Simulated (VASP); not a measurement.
Wanted: the native input for a VASP 6.6.1 run.

```yaml
Task: single point
Functional: PBE
Potentials_or_basis: VASP PAW PBE potentials, release 64 (C)
Cutoff: 520 eV
k_mesh: 2 × 2 × 1
Occupations: fermi-dirac, width 0.05 eV
Spin: no spin polarisation
Dipole_correction: no
Further_INCAR_settings: LREAL = Auto; ALGO = Normal; EDIFF = 1e-07; NBANDS = 51
```

The structure of C lies in POSCAR:

```
C
1.0
    7.3980000000      0.0000000000      0.0000000000
   -3.6990000000      6.4068560000      0.0000000000
    0.0000000000      0.0000000000     12.0000000000
C
18
Direct
    0.0029568387      0.0076168405      0.0811250000
    0.2274725510      0.1136907088      0.0854333333
   -0.0017630316      0.3272119742      0.0858916667
    0.2259063038      0.4416206639      0.0810833333
    0.0006517844      0.6727012438      0.0808166667
    0.2230969680      0.7722820678      0.0824666667
    0.3365149103      0.0009833216      0.0813583333
    0.5601633229      0.1081341613      0.0852500000
    0.3230404602      0.3342669166      0.0838166667
    0.5464205695      0.4342847724      0.0815333333
    0.3295474442      0.6673944287      0.0872416667
    0.5641730884      0.7864699940      0.0804666667
    0.6644985474      0.0023412419      0.0841833333
    0.8934441880      0.1054339289      0.0831416667
    0.6522928289      0.3277270474      0.0803583333
    0.8985673085      0.4402003104      0.0850083333
    0.6632340254      0.6722642120      0.0850250000
    0.8897825164      0.7853774144      0.0858000000
```

One way to write it, as run:

INCAR

```
ALGO     = Normal         # electronic algorithm
EDIFF    = 1E-7           # SCF threshold, eV
ENCUT    = 520            # plane-wave cutoff, eV
GGA      = PE             # functional
ISIF     = 2              # what is computed and relaxed
ISMEAR   = -1             # smearing method
LASPH    = T              # aspherical terms in the spheres
LCHARG   = F              # write CHGCAR
LREAL    = Auto         
LWAVE    = F              # write WAVECAR
NBANDS   = 51             # bands
NELM     = 100            # most SCF steps
PREC     = Accurate       # precision mode
SIGMA    = 0.05           # smearing width, eV
```

KPOINTS

```
k-points
0
Gamma
  2 2 1
```

Potentials or basis: VASP PAW PBE potentials, release 64 (C).

The run is started by

```bash
$ cat potpaw_PBE.64/C/POTCAR > POTCAR
$ mpirun -np 1 vasp_std > vasp.out
```

Results of the run:

| Quantity | Value |
| --- | --- |
| Largest force | 5.849 eV/Å |

Caveat: the k points lie up to 0.49 Å⁻¹ apart; there is no dipole correction, which matters where the two faces differ.

Wall time 8.1 min on 1 thread of Intel Xeon 8259CL, on a shared host, peak memory 0.56 GiB.
